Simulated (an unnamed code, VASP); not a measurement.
**One calculation of TaN, two programs**

The input INCAR:

```
PREC = Accurate
ENCUT = 700
EDIFF = 1E-6
ISMEAR = -1
SIGMA = 0.05
LREAL = F
LASPH = T
NELM = 200
ALGO = Normal
ISIF = 2
LWAVE = F
LCHARG = F
MAGMOM = 0 0 0 0 0 0
LORBIT = 11
LSORBIT = T
GGA_COMPAT = F
LORBMOM = T
LMAXMIX = 4
GGA = PS
NBANDS = 30
```

File KPOINTS:

```
regular mesh
0
Gamma
  10 10 10
```

POSCAR

```
TaN
1.0
    2.7323076900      0.0000000000      0.0000000000
    0.0000000000      2.7323076900      0.0000000000
    0.0000000000      0.0000000000      2.7323076900
Ta N
1 1
Direct
    0.0000000000      0.0000000000      0.0000000000
    0.5000000000      0.5000000000      0.5000000000
```

The input input.yaml:

```yaml
crystal:
  lattice:
    - [2.73230769, 0.0, 0.0]
    - [0.0, 2.73230769, 0.0]
    - [0.0, 0.0, 2.73230769]
  atoms:
    - { symbol: Ta, position: [0.0, 0.0, 0.0] }
    - { symbol: "N", position: [0.5, 0.5, 0.5] }
hamiltonian:
  xc: pbesol
  pseudopotentials: { kind: paw_fr }
magnetization:
  noncollinear: true
  spin_orbit: true
kpoints:
  mp_grid: { grid: [10, 10, 10] }
  band_path:
    path:
      - [[0.0, 0.0, 0.0], [0.0, 0.5, 0.0], [0.5, 0.5, 0.0], [0.0, 0.0, 0.0], [0.5, 0.5, 0.5], [0.0, 0.5, 0.0]]
      - [[0.5, 0.5, 0.0], [0.5, 0.5, 0.5]]
    npoints: 14
scf:
  occupations: { method: fermi_dirac, width: 0.05 }
  n_extra_bands: 6
output:
  forces: true
  stress: true
  eigenvalues: true
  fatbands: false
```

Alike in both runs: functional PBEsol; k mesh 10 × 10 × 10; occupations fermi-dirac, width 0.05 eV; non-collinear spin, spin-orbit coupling.

|  | VASP | unnamed code |
| --- | --- | --- |
| version | VASP 6.6.1 | unnamed code |
| potentials or method | VASP PAW PBE potentials, release 64 (Ta_sv_GW, N) | unnamed-code PAW |
| plane-wave cutoff (eV) | 700 | 420 |
| valence electrons in the cell | 18 | 18 |
| task | single point | band structure |

|  | VASP | unnamed code | unnamed code less VASP |
| --- | --- | --- | --- |
| pressure (GPa) | -4.6 | -4.6 | -0.03 |

VASP's potentials were made for PBE, not for PBEsol. The functional is the same, so the differences come from potentials, cutoffs and numerics.

Time and hardware:

|  | VASP | unnamed code |
| --- | --- | --- |
| wall time | not given | 5.3 s |
| run on | 1 core | 2 threads |
| processor | AMD EPYC 7R43 (Zen 3) | Arm Neoverse V2 |
| launch command | `mpirun -np 1 vasp_ncl > vasp.out` | `dft run input.yaml --threads 2 --pin off --max-ram 5632MiB --backend cpu --events-out ev --progress --plain --runs-dir out` |

Each time is that of a single run on a shared host, so it is rough. A run may also have computed things that aren't shown. The unnamed code was a development build. These times show the scale of the cost.
